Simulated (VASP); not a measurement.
Write the native input for VASP 6.6.1 that does the following.

```
Task                   : single point
Functional             : PBEsol
Potentials or basis    : VASP PAW PBE potentials, release 64 (O, S, Mg)
Cutoff                 : 600 eV
k mesh                 : 6 × 6 × 6
Occupations            : methfessel-paxton, width 0.001 eV
Spin                   : no spin polarisation
Dipole correction      : no
Further INCAR settings : ALGO = Normal; EDIFF = 1e-06; NBANDS = 16
```

The structure of Mg2SO lies in POSCAR:

```
Mg2SO
1.0
    1.6699627494      0.9641534429      5.4974881941
   -1.6699627494      0.9641534429      5.4974881941
    0.0000000000     -1.9283068857      5.4974881941
O S Mg
1 1 2
Direct
    1.0000000000      0.0000000000      0.0000000000
    0.5000000000      0.5000000000      0.5000000000
    0.2616612352      0.2616612352      0.2616612352
    0.7383387648      0.7383387648      0.7383387648
```

One way to write it, as run:

INCAR

```
SYSTEM = Mg2SO
  PREC = Accurate
  ENCUT = 600
  EDIFF = 1E-6
  ISMEAR = 1
  SIGMA = 0.001
  LREAL = .FALSE.
  LASPH = .TRUE.
  NELM = 120
  ALGO = Normal
  ISIF = 2
  LWAVE = .FALSE.
  LCHARG = .FALSE.
  GGA = PS
  NBANDS = 16
  GGA_COMPAT = .FALSE.
```

KPOINTS

```
Automatic mesh
0
G
  6 6 6
  0 0 0
```

Potentials or basis: VASP PAW PBE potentials, release 64 (O, S, Mg).

Command:

```bash
$ cat potpaw_PBE.64/O/POTCAR potpaw_PBE.64/S/POTCAR potpaw_PBE.64/Mg/POTCAR > POTCAR
$ mpirun -np 1 vasp_std > vasp.out
```

It gave:

```
Pressure               : -0.7 GPa
Largest force          : 0.022 eV/Å
Band gap on the k mesh : 0.85 eV
```

Caveat: the PAW data sets were made with another functional, which shifts forces and pressure a little.

It took 2.3 min on 1 thread of Intel(R) Xeon(R) Processor (Emerald Rapids), on a shared host, peak memory 0.33 GiB.
